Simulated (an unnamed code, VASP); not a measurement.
## B in VASP and in the unnamed code

INCAR

```
SYSTEM = B
PREC = Accurate
ENCUT = 500
EDIFF = 1E-6
ISMEAR = 0
SIGMA = 0.1
LREAL = .FALSE.
LASPH = .TRUE.
NELM = 120
ALGO = Normal
ISIF = 2
LWAVE = .FALSE.
LCHARG = .TRUE.
GGA = PE
LELF = .TRUE.
LVHAR = .TRUE.
NBANDS = 18
GGA_COMPAT = .FALSE.
```

Contents of KPOINTS:

```
Automatic mesh
0
G
  12 12 8
  0 0 0
```

Contents of POSCAR:

```
B
1.0
    2.9580544915      0.0000000000      0.0000000000
   -1.4790272457      2.5617503354      0.0000000000
    0.0000000000      0.0000000000      5.4555253267
B
6
Direct
    0.3333333333      0.6666666667      0.0951640526
    0.6666666667      0.3333333333      0.5951640526
    0.3333333333      0.6666666667      0.4048359474
    0.6666666667      0.3333333333      0.9048359474
    0.0000000000      0.0000000000      0.5000000000
    0.0000000000      0.0000000000      0.0000000000
```

Input for the unnamed code:

```yaml
crystal:
  lattice:
    - [2.9580544915, 0.0, 0.0]
    - [-1.4790272457, 2.5617503354, 0.0]
    - [0.0, 0.0, 5.4555253267]
  atoms:
    - { symbol: B, position: [0.3333333333, 0.6666666667, 0.0951640526] }
    - { symbol: B, position: [0.6666666667, 0.3333333333, 0.5951640526] }
    - { symbol: B, position: [0.3333333333, 0.6666666667, 0.4048359474] }
    - { symbol: B, position: [0.6666666667, 0.3333333333, 0.9048359474] }
    - { symbol: B, position: [0.0, 0.0, 0.5] }
    - { symbol: B, position: [0.0, 0.0, 0.0] }
basis:
  ecutwfc: 420
kpoints:
  mp_grid: { grid: [12, 12, 8] }
hamiltonian:
  xc: pbe
scf:
  occupations: { method: gaussian, width: 0.05 }
output:
  forces: true
  eigenvalues: true
  stress: true
```

Alike in both runs: task single point; functional PBE; k mesh 12 × 12 × 8; no spin polarisation.

```csv
,VASP,unnamed code
version,VASP 6.6.1,unnamed code
potentials or method,"VASP PAW PBE potentials, release 64 (B), cutoff 500 eV","scalar-relativistic, plane waves, PAW"
occupations,"gaussian, width 0.1 eV","gaussian, width 0.05 eV"
valence electrons in the cell,18,18
```

The unnamed code gave:

```
gap on the k mesh at the Fermi level (eV)                     : none
pressure (GPa)                                                : 0.0
traceless stress, the component that is largest in VASP (GPa) : -0.06
rms of the force components (eV/Å)                            : 0.005
```

Question: Which values does VASP return?

Answer: gap on the k mesh at the Fermi level (eV): none; pressure (GPa): 0.0; traceless stress, the component that is largest in VASP (GPa): 0.02; rms of the force components (eV/Å): 0.004.

Atom by atom the forces differ by 0.009 eV/Å (rms over components). A gap of «none» marks a metal or a gap that the smearing closes.

How long it took:

|  | VASP | unnamed code |
| --- | --- | --- |
| wall time | not given | 3.1 s |
| run on | 1 core | 1 thread |
| processor | Intel Xeon 8259CL | Arm Neoverse V2 |
| launch command | `mpirun -np 1 vasp_std > vasp.out` | `dft run input.yaml --threads 1 --pin off --max-ram 2560MiB --backend cpu --events-out ev --progress --plain --runs-dir out` |

Each run was timed once on a shared host, so it is rough. A run may also have computed things that aren't shown. The unnamed code was a development build. These times show the scale of the cost.
